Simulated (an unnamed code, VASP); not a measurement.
**One calculation of TaS2, two programs**

INCAR

```
PREC = Accurate
ENCUT = 400
EDIFF = 1E-6
ISMEAR = 0
SIGMA = 0.04
LREAL = False
LASPH = True
NELM = 120
ALGO = Normal
ISIF = 2
LWAVE = False
LCHARG = False
LDIPOL = True
IDIPOL = 3
DIPOL = 0.5 0.5 0.358
GGA = PE
IVDW = 13
NBANDS = 18
GGA_COMPAT = False
NELMDL = -8
```

Contents of KPOINTS:

```
regular mesh
0
Gamma
  12 12 1
```

Contents of POSCAR:

```
TaS2
1.0
    3.2901700926      0.0000000000      0.0000000000
   -1.6450850463      2.8493708830      0.0000000000
    0.0000000000      0.0000000000     25.9000000000
S Ta
2 1
Direct
    0.6666666667      0.3333333333      0.2969401180
    0.6666666667      0.3333333333      0.4184276170
    0.3333333333      0.6666666667      0.3577195400
```

Input for the unnamed code:

```yaml
crystal:
  lattice:
    - [3.2901700926, 0.0, 0.0]
    - [-1.6450850463, 2.849370883, 0.0]
    - [0.0, 0.0, 25.9]
  atoms:
    - { symbol: S, position: [0.6666666667, 0.3333333333, 0.296940118] }
    - { symbol: Ta, position: [0.3333333333, 0.6666666667, 0.35771954] }
    - { symbol: S, position: [0.6666666667, 0.3333333333, 0.418427617] }
basis:
  ecutwfc: 420
kpoints:
  mp_grid: { grid: [12, 12, 1] }
hamiltonian:
  xc: pbe
  dispersion: d4
  pseudopotentials: { kind: paw, paw: { folder: soft_1 } }
scf:
  occupations: { method: gaussian, width: 0.04 }
  n_extra_bands: 7
  max_iter: 160
output:
  forces: true
  eigenvalues: true
efield:
  axis: 3
  dipole_correction: true
```

Alike in both runs: task single point; functional PBE; dispersion D4; k mesh 12 × 12 × 1; occupations gaussian, width 0.04 eV; no spin polarisation.

|  | VASP | unnamed code |
| --- | --- | --- |
| version | VASP 6.6.1 | unnamed code |
| potentials or method | VASP PAW PBE potentials, release 64 (S, Ta_pv), cutoff 400 eV | scalar-relativistic, plane waves, PAW |
| valence electrons in the cell | 23 | 25 |

```csv
,VASP,unnamed code,unnamed code less VASP
gap on the k mesh at the Fermi level (eV),none,none,-
rms of the force components (eV/Å),0.011,0.010,-0.0005
```

A gap of «none» marks a metal or a gap that the smearing closes. VASP's potentials hold 23 valence electrons a cell and the unnamed code's 25, so a difference there can come from the potentials and not from the codes.

Neither program's run includes spin-orbit coupling.

Cost of the runs:

- unnamed code: 4.9 s of wall time on 2 threads of an Intel Xeon Platinum 8488C (Sapphire Rapids), started by `dft run input.yaml --threads 2 --pin off --max-ram 5120MiB --backend cpu --events-out ev --progress --plain --runs-dir out`.

Each run was timed once on a shared host, so it is rough. A time includes anything else that the run computed. The unnamed code was a development build. These times show the scale of the cost.
